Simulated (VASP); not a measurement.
# FeO (R-3m) in VASP: settings compared

The runs below take FeO through single point, with r2SCAN, PBE+U.

Everything below comes from runs of VASP 6.6.1. Logs are shortened: lines on timing, memory, paths and dates and some standing lists are left out, and cuts for length are marked.

## (1) The cell of the first run

The structure is trigonal, space group R-3m (No. 166). The conventional cell has a = 3.038 Å, b = 3.038 Å, c = 7.559 Å, α = 90.00°, β = 90.00°, γ = 120.00°. Fe (site symmetry -3m) has 6 O at 2.16 Å within 2.9 Å. O (site symmetry -3m) has 6 Fe at 2.16 Å within 2.9 Å.

## (2) Single point, r2SCAN

POSCAR reads:

```
FeO
1.0
    1.5188209000      0.8768916600      2.5195772800
   -1.5188209000      0.8768916600      2.5195772800
    0.0000000000     -3.5075666300      5.0391545700
Fe O
2 2
Direct
    0.0000000000      0.0000000000      0.0000000000
    0.0000000000      0.0000000000      0.5000000000
    0.5000000000      0.5000000000      0.2500000000
    0.5000000000      0.5000000000      0.7500000000
```

INCAR.step1 reads:

```
SYSTEM = FeO
ALGO = Normal
EDIFF = 1E-4
ENCUT = 520
GGA = PE
ISMEAR = -1
LASPH = .True.
LCHARG = .False.
LREAL = .False.
LWAVE = .True.
NBANDS = 22
NELM = 60
PREC = Accurate
SIGMA = 0.05
```

INCAR.step2 reads:

```
SYSTEM = FeO
ALGO = Normal
EDIFF = 1E-7
ENCUT = 520
ISIF = 2
ISMEAR = -1
ISTART = 1
LASPH = .True.
LCHARG = .False.
LMIXTAU = .True.
LREAL = .False.
LWAVE = .False.
METAGGA = R2SCAN
NBANDS = 22
NELM = 60
PREC = Accurate
SIGMA = 0.05
```

KPOINTS reads:

```
k-points
0
Gamma
  9 9 5
  0 0 0
```

Potentials or basis: VASP PAW PBE potentials, release 64 (Fe, O).

Command:

```bash
> cat potpaw_PBE.64/Fe/POTCAR potpaw_PBE.64/O/POTCAR > POTCAR
> cp INCAR.step1 INCAR
> mpirun -np 1 vasp_std > vasp.out
> cp INCAR.step2 INCAR
> mpirun -np 1 vasp_std > vasp.out
```

OUTCAR:

```text
SYSTEM = FeO
   EDIFF = 1E-7
   ENCUT = 520
   ISIF = 2
   ISMEAR = -1
   ISTART = 1
   LASPH = .True.
   LREAL = .False.
   METAGGA = R2SCAN
   NELM = 60
   PREC = Accurate

 ion  position               nearest neighbor table
   1  0.000  0.000  0.000-   3 2.16   4 2.16   3 2.16   4 2.16   4 2.16   3 2.16   2 3.04   2 3.04
                             2 3.04   2 3.04   2 3.07   2 3.07
   2  0.000  0.000  0.500-   3 2.16   4 2.16   3 2.16   4 2.16   3 2.16   4 2.16   1 3.04   1 3.04
                             1 3.04   1 3.04   1 3.07   1 3.07
   3  0.500  0.500  0.250-   1 2.16   2 2.16   1 2.16   2 2.16   1 2.16   2 2.16
   4  0.500  0.500  0.750-   1 2.16   2 2.16   1 2.16   2 2.16   2 2.16   1 2.16

  LATTYP: Found a base centered monoclinic cell.
 ALAT       =     5.3356194217
 B/A-ratio  =     0.5693138059
 C/A-ratio  =     0.9860804406
 COS(beta)  =    -0.3286934790

  Lattice vectors:

 A1 = (   1.5188209000,   0.8768916600,   2.5195772800)
 A2 = (  -1.5188209000,   0.8768916600,   2.5195772800)
 A3 = (   0.0000000000,  -5.2613499500,   0.0000000100)

Analysis of symmetry for initial positions (statically):
=====================================================================
 Subroutine PRICEL returns following result:

  LATTYP: Found a trigonal (rhomboedric) cell.
 ALAT       =     3.0698575829
 COS(alpha) =     0.5104391612

  Lattice vectors:

 A1 = (   1.5188209000,   0.8768916600,   2.5195772800)
 A2 = (  -1.5188209000,   0.8768916600,   2.5195772800)
 A3 = (   0.0000000000,  -1.7537833150,   2.5195772850)

   2 primitive cells build up your supercell.

 Routine SETGRP: Setting up the symmetry group for a
 base centered monoclinic supercell.

 Subroutine GETGRP returns: Found  4 space group operations
 (whereof  4 operations were pure point group operations)
 out of a pool of  4 trial point group operations.

The static configuration has the point symmetry C_2h.

Analysis of symmetry for dynamics (positions and initial velocities):
=====================================================================
 Subroutine PRICEL returns following result:

  LATTYP: Found a trigonal (rhomboedric) cell.
 ALAT       =     3.0698575829
 COS(alpha) =     0.5104391612

  Lattice vectors:

 A1 = (   1.5188209000,   0.8768916600,   2.5195772800)
 A2 = (  -1.5188209000,   0.8768916600,   2.5195772800)
 A3 = (   0.0000000000,  -1.7537833150,   2.5195772850)

   2 primitive cells build up your supercell.

 Routine SETGRP: Setting up the symmetry group for a
 base centered monoclinic supercell.

 Subroutine GETGRP returns: Found  4 space group operations
 (whereof  4 operations were pure point group operations)
 out of a pool of  4 trial point group operations.

The dynamic configuration has the point symmetry C_2h.

 Subroutine INISYM returns: Found  4 space group operations
 (whereof  4 operations are pure point group operations),
 and found     2 'primitive' translations

----------------------------------------------------------------------------------------

                                     Primitive cell

  volume of cell :      20.1341

  direct lattice vectors                    reciprocal lattice vectors
     1.518820900  0.876891660  2.519577280     0.329202739  0.190065289  0.132297324
    -1.518820900  0.876891660  2.519577280    -0.329202739  0.190065289  0.132297324
     0.000000000 -1.753783315  2.519577285     0.000000000 -0.380130578  0.132297325

  length of vectors
     3.069857583  3.069857583  3.069857588     0.402494521  0.402494521  0.402494520

  position of ions in fractional coordinates (direct lattice)
     0.000000000  0.000000000  0.000000000
     0.500000000  0.500000000  0.500000000

  ion indices of the primitive-cell ions
   primitive index   ion index
                 1           1
                 2           3

----------------------------------------------------------------------------------------

 KPOINTS: k-points

Automatic generation of k-mesh.
 Grid dimensions read from file:
 generate k-points for:    9    9    5

 Generating k-lattice:

  Cartesian coordinates                     Fractional coordinates (reciprocal lattice)
     0.036578082  0.021118365  0.014699703     0.111111111 -0.000000000  0.000000000
    -0.036578082  0.021118365  0.014699703    -0.000000000  0.111111111  0.000000000
     0.000000000 -0.038013058  0.013229732     0.000000000  0.000000000  0.200000000

  Length of vectors
     0.044721613  0.044721613  0.040249452

  Shift w.r.t. Gamma in fractional coordinates (k-lattice)
     0.000000000  0.000000000  0.000000000

 Subroutine IBZKPT returns following result:
 ===========================================

 Found    115 irreducible k-points:

 Following reciprocal coordinates:
            Coordinates               Weight
  0.000000  0.000000  0.000000      1.000000
  0.111111  0.000000  0.000000      4.000000
  0.222222  0.000000  0.000000      4.000000
  0.333333 -0.000000  0.000000      4.000000
  0.444444  0.000000  0.000000      4.000000
  0.111111  0.111111  0.000000      2.000000
[... 16 lines left out ...]
 -0.333333  0.333333  0.000000      2.000000
  0.444444  0.444444  0.000000      2.000000
 [... further k-points ...]
   k-points           NKPTS =    115   k-points in BZ     NKDIM =    115   number of bands    NBANDS=     22
   number of dos      NEDOS =    301   number of ions     NIONS =      4
   total plane-waves  NPLWV =  27648
   dimension x,y,z NGX =    24 NGY =   24 NGZ =   48
   dimension x,y,z NGXF=    48 NGYF=   48 NGZF=   96
   ions per type =               2   2
   NGX,Y,Z   is equivalent  to a cutoff of  13.00, 13.00, 13.00 a.u.
   NGXF,Y,Z  is equivalent  to a cutoff of  25.99, 25.99, 25.99 a.u.
 SYSTEM =  FeO
   PREC   = accura    normal or accurate (medium, high low for compatibility)
   ISTART =      1    job   : 0-new  1-cont  2-samecut
   ICHARG =      0    charge: 1-file 2-atom 10-const
   ISPIN  =      1    spin polarized calculation?
   LNONCOLLINEAR =      F non collinear calculations
   LSORBIT =      F    spin-orbit coupling
   LASPH  =      T    aspherical Exc in radial PAW
   ENCUT  =  520.0 eV  38.22 Ry    6.18 a.u.   5.71  5.71 11.42*2*pi/ulx,y,z
   NELM   =     60;   NELMIN=  2; NELMDL=  0     # of ELM steps
   EDIFF  = 0.1E-06   stopping-criterion for ELM
   LREAL  =      F    real-space projection
   EDIFFG = 0.1E-05   stopping-criterion for IOM
   NSW    =      0    number of steps for IOM
   IBRION =     -1    ionic relax: 0-MD 1-quasi-New 2-CG
   NFREE  =      0    steps in history (QN), initial steepest desc. (CG)
   ISIF   =      2    stress and relaxation
   ISYM   =      2    0-nonsym 1-usesym 2-fastsym
   POTIM  = 0.5000    time-step for ionic-motion
   TEBEG  =    0.0;   TEEND  =   0.0 temperature during run
   PSTRESS=    0.0 pullay stress
   NELECT =      28.0000    total number of electrons
   NUPDOWN=      -1.0000    fix difference up-down
   EMIN   =  10.00;   EMAX   =-10.00  energy-range for DOS
   EFERMI =   0.00;   METHOD = LEGACY
   ISMEAR =    -1;   SIGMA  =   0.05  broadening in eV -4-tet -1-fermi 0-gaus
   EFERMI_NEDOS =   21; number of points for ismear=-14 and -15
   IALGO  =     38    algorithm
   IMIX   =      4    mixing-type and parameters
     AMIX     =   0.40;   BMIX     =  1.00
     AMIX_MAG =   1.60;   BMIX_MAG =  1.00
  volume/ion in A,a.u.               =      10.07        67.94
  Fermi-wavevector in a.u.,A,eV,Ry     =   1.450353  2.740770 28.620176  2.103524
  Thomas-Fermi vector in A             =   2.567975
   LORBIT       =      0    0 simple, 1 ext, 2 COOP (PROOUT), +10 PAW based schemes
   METAGGA = R2SCAN    functional components
   LHFCALC =     F    Hartree Fock is set to
   AEXX    =    0.0000 exact exchange contribution
   IVDW    =     0    specifies the selected vdW correction
   LEPSILON=     F    determine dielectric tensor
   LRPA    =     F    only Hartree local field effects (RPA)
 non-spin polarized calculation
  energy-cutoff  :      520.00
  volume of cell :       40.27
 maximum number of plane-waves:      1096
   NGX = 11   NGY = 11   NGZ = 23

 number of electron      27.9999998 magnetization

 Free energy of the ion-electron system (eV)
  ---------------------------------------------------
  ext. energy  EPLUGINS =         0.00000000
  ---------------------------------------------------
  free energy    TOTEN  =       -42.15677119 eV

  energy without entropy =      -42.15458438  energy(sigma->0) =      -42.15567779

 E-fermi :   5.1933     XC(G=0): -12.7611

 val. band max:        4.9108405747   @ k =   0.0000   0.0000   0.0000
 cond. band min:       5.2705614037   @ k =   0.0000   0.0000   0.0000
 fundamental gap:      0.3597208290
 Fermi energy:         5.1933107205

 k-point     1 :       0.0000    0.0000    0.0000
  band No.  band energies     occupation
      1     -16.0991      2.00000
      2     -15.0413      2.00000
      3      -2.7826      2.00000
      4      -0.2633      2.00000
      5      -0.1697      2.00000
      6       1.6010      2.00000
[... 14 lines left out ...]
     21      15.4950      0.00000
     22      19.5594      0.00000

 k-point     2 :       0.1111    0.0000    0.0000
  band No.  band energies     occupation
      1     -15.9880      2.00000
      2     -15.0446      2.00000
      3      -2.5513      2.00000
      4      -0.3174      2.00000
      5      -0.1580      2.00000
      6       0.8659      2.00000
[... 14 lines left out ...]
     21      15.4278      0.00000
     22      18.7789      0.00000

 k-point     3 :       0.2222    0.0000    0.0000
  band No.  band energies     occupation
      1     -15.6940      2.00000
      2     -15.0509      2.00000
      3      -1.9868      2.00000
      4      -0.6132      2.00000
      5      -0.4937      2.00000
      6       0.0360      2.00000
[... 14 lines left out ...]
     21      15.4512      0.00000
     22      17.3465      0.00000
[... 476 lines left out ...]
 k-point    23 :      -0.3333    0.3333    0.0000
  band No.  band energies     occupation
      1     -14.9996      2.00000
      2     -14.9782      2.00000
      3      -1.6960      2.00000
      4      -1.5208      2.00000
      5      -1.0602      2.00000
      6      -0.7532      2.00000
[... 14 lines left out ...]
     21      14.7162      0.00000
     22      14.9156      0.00000

 k-point    24 :       0.4444    0.4444    0.0000
  band No.  band energies     occupation
      1     -15.0939      2.00000
      2     -15.0794      2.00000
      3      -2.7349      2.00000
      4      -1.6694      2.00000
      5      -0.1343      2.00000
      6      -0.1118      2.00000
[... 14 lines left out ...]
     21      15.2546      0.00000
     22      15.6502      0.00000

 [... further k-points ...]
[... 5 lines left out ...]
  --------------------------------------------------------------------------------------
  -------------------------------------------------------------------------------------
  Total       -7.0125670     -7.0126567     -7.5924837      0.0000000      0.0000469      0.0000000
  in kB     -279.0141145   -279.0176833   -302.0876809      0.0000000      0.0018673      0.0000000
  external PRESSURE =    -286.7064929 kB  Pullay stress =       0.0000000 kB

 VOLUME and BASIS-vectors are now :
 -----------------------------------------------------------------------------
  energy-cutoff  :      520.00
  volume of cell :       40.27
      direct lattice vectors                 reciprocal lattice vectors
     1.518820900  0.876891660  2.519577280     0.329202739  0.190065289  0.132297324
    -1.518820900  0.876891660  2.519577280    -0.329202739  0.190065289  0.132297324
     0.000000000 -3.507566630  5.039154570     0.000000000 -0.190065289  0.066148662

 POSITION                                       TOTAL-FORCE (eV/Angst)
 -----------------------------------------------------------------------------------
      0.00000      0.00000      0.00000        -0.000000      0.000000     -0.000000
      0.00000     -1.75378      2.51958        -0.000000      0.000000      0.000000
      0.00000      0.00000      3.77937         0.000000     -0.000000      0.000000
      0.00000     -1.75378      6.29894         0.000000      0.000000     -0.000000
 -----------------------------------------------------------------------------------
    total drift:                               -0.000000     -0.000000     -0.000000

  FREE ENERGIE OF THE ION-ELECTRON SYSTEM (eV)
  ---------------------------------------------------
  free  energy   TOTEN  =       -42.1567711944 eV

  energy  without entropy=      -42.1545843818  energy(sigma->0) =      -42.15567779
```

Run time: 10 min. Hardware: 1 thread of Intel Xeon 8259CL, shared host; peak memory 0.24 GiB.

What came out:

| Property | Result |
| --- | --- |
| Free energy | -42.1568 eV |
| Pressure | -28.7 GPa |
| Band gap on the k mesh | 0.36 eV |

Stress tensor (GPa, compression positive):
```
-27.90   0.00   0.00
  0.00 -27.90   0.00
  0.00   0.00 -30.21
```

Caveat: the cell stands under tension; semilocal functionals underestimate gaps, and a narrow one can read as zero; the PAW data sets were made with another functional, which shifts forces and pressure a little; the run has no spin polarisation.

## (3) Single point, PBE+U

INCAR reads:

```
ALGO = Normal
EDIFF = 1E-6
ENCUT = 520
GGA = PE
ISIF = 2
ISMEAR = -1
LASPH = True
LCHARG = True
LDAU = True
LDAUJ = 0 0
LDAUL = 2 -1
LDAUPRINT = 1
LDAUTYPE = 2
LDAUU = 4 0
LELF = True
LMAXMIX = 4
LREAL = False
LVHAR = True
LWAVE = False
NBANDS = 22
NELM = 150
PREC = Accurate
SIGMA = 0.05
```

KPOINTS reads:

```
k-points
0
Gamma
  9 9 5
```

POSCAR is that of step 2.

Potentials or basis: VASP PAW PBE potentials, release 64 (Fe, O).

Command:

```bash
> cat potpaw_PBE.64/Fe/POTCAR potpaw_PBE.64/O/POTCAR > POTCAR
> mpirun -np 1 vasp_std > vasp.out
```

OUTCAR:

```text
EDIFF = 1E-6
   ENCUT = 520
   GGA = PE
   ISIF = 2
   ISMEAR = -1
   LASPH = True
   LREAL = False
   NELM = 150
   PREC = Accurate

 ion  position               nearest neighbor table
   1  0.000  0.000  0.000-   3 2.16   4 2.16   3 2.16   4 2.16   4 2.16   3 2.16   2 3.04   2 3.04
                             2 3.04   2 3.04   2 3.07   2 3.07
   2  0.000  0.000  0.500-   3 2.16   4 2.16   3 2.16   4 2.16   3 2.16   4 2.16   1 3.04   1 3.04
                             1 3.04   1 3.04   1 3.07   1 3.07
   3  0.500  0.500  0.250-   1 2.16   2 2.16   1 2.16   2 2.16   1 2.16   2 2.16
   4  0.500  0.500  0.750-   1 2.16   2 2.16   1 2.16   2 2.16   2 2.16   1 2.16

  LATTYP: Found a base centered monoclinic cell.
 ALAT       =     5.3356194217
 B/A-ratio  =     0.5693138059
 C/A-ratio  =     0.9860804406
 COS(beta)  =    -0.3286934790

  Lattice vectors:

 A1 = (   1.5188209000,   0.8768916600,   2.5195772800)
 A2 = (  -1.5188209000,   0.8768916600,   2.5195772800)
 A3 = (   0.0000000000,  -5.2613499500,   0.0000000100)

Analysis of symmetry for initial positions (statically):
[... 257 lines left out ...]
  ---------------------------------------------------
  ext. energy  EPLUGINS =         0.00000000
  ---------------------------------------------------
  free energy    TOTEN  =       -23.29443813 eV

  energy without entropy =      -23.29443813  energy(sigma->0) =      -23.29443813

 E-fermi :   4.8247     XC(G=0): -12.1219

 val. band max:        3.7332315074   @ k =   0.0000   0.0000   0.0000
 cond. band min:       5.8776232717   @ k =   0.0000   0.0000   0.0000
 fundamental gap:      2.1443917643
 Fermi energy:         4.8246622858

 k-point     1 :       0.0000    0.0000    0.0000
  band No.  band energies     occupation
      1     -14.6591      2.00000
      2     -13.5408      2.00000
      3      -2.5815      2.00000
      4       0.3092      2.00000
      5       0.3977      2.00000
      6       2.1255      2.00000
[... 589 lines left out ...]
     21      14.6410      0.00000
     22      15.1077      0.00000

 [... further k-points ...]
[... 5 lines left out ...]
  --------------------------------------------------------------------------------------
  -------------------------------------------------------------------------------------
  Total       -4.5113326     -4.5114150     -5.1521461      0.0000000     -0.0000530      0.0000000
  in kB     -179.4956793   -179.4989556   -204.9921915      0.0000000     -0.0021068      0.0000000
  external PRESSURE =    -187.9956088 kB  Pullay stress =       0.0000000 kB

 VOLUME and BASIS-vectors are now :
 -----------------------------------------------------------------------------
  energy-cutoff  :      520.00
  volume of cell :       40.27
      direct lattice vectors                 reciprocal lattice vectors
     1.518820900  0.876891660  2.519577280     0.329202739  0.190065289  0.132297324
    -1.518820900  0.876891660  2.519577280    -0.329202739  0.190065289  0.132297324
     0.000000000 -3.507566630  5.039154570     0.000000000 -0.190065289  0.066148662

 POSITION                                       TOTAL-FORCE (eV/Angst)
 -----------------------------------------------------------------------------------
      0.00000      0.00000      0.00000         0.000000     -0.000000      0.000000
      0.00000     -1.75378      2.51958         0.000000     -0.000000      0.000000
      0.00000      0.00000      3.77937        -0.000000      0.000000      0.000000
      0.00000     -1.75378      6.29894        -0.000000      0.000000     -0.000000
 -----------------------------------------------------------------------------------
    total drift:                               -0.000000     -0.000000     -0.000000

  FREE ENERGIE OF THE ION-ELECTRON SYSTEM (eV)
  ---------------------------------------------------
  free  energy   TOTEN  =       -23.2944381253 eV

  energy  without entropy=      -23.2944381252  energy(sigma->0) =      -23.29443813
```

Wall time 3.3 min (1 thread of Intel Xeon 8259CL, shared host); peak memory 0.23 GiB.

Results:

```
Free energy            : -23.2944 eV
Pressure               : -18.8 GPa
Band gap on the k mesh : 2.14 eV
```

Eigenvalues of the final occupation matrices:
```tsv
site	spin	trace	eigenvalues
site 1 d	1	3.15	0.13 0.13 0.96 0.96 0.96
site 1 d	2	3.15	0.13 0.13 0.96 0.96 0.96
site 2 d	1	3.15	0.13 0.13 0.96 0.96 0.96
site 2 d	2	3.15	0.13 0.13 0.96 0.96 0.96
```

Caveat: the cell stands under tension; the run has no spin polarisation.
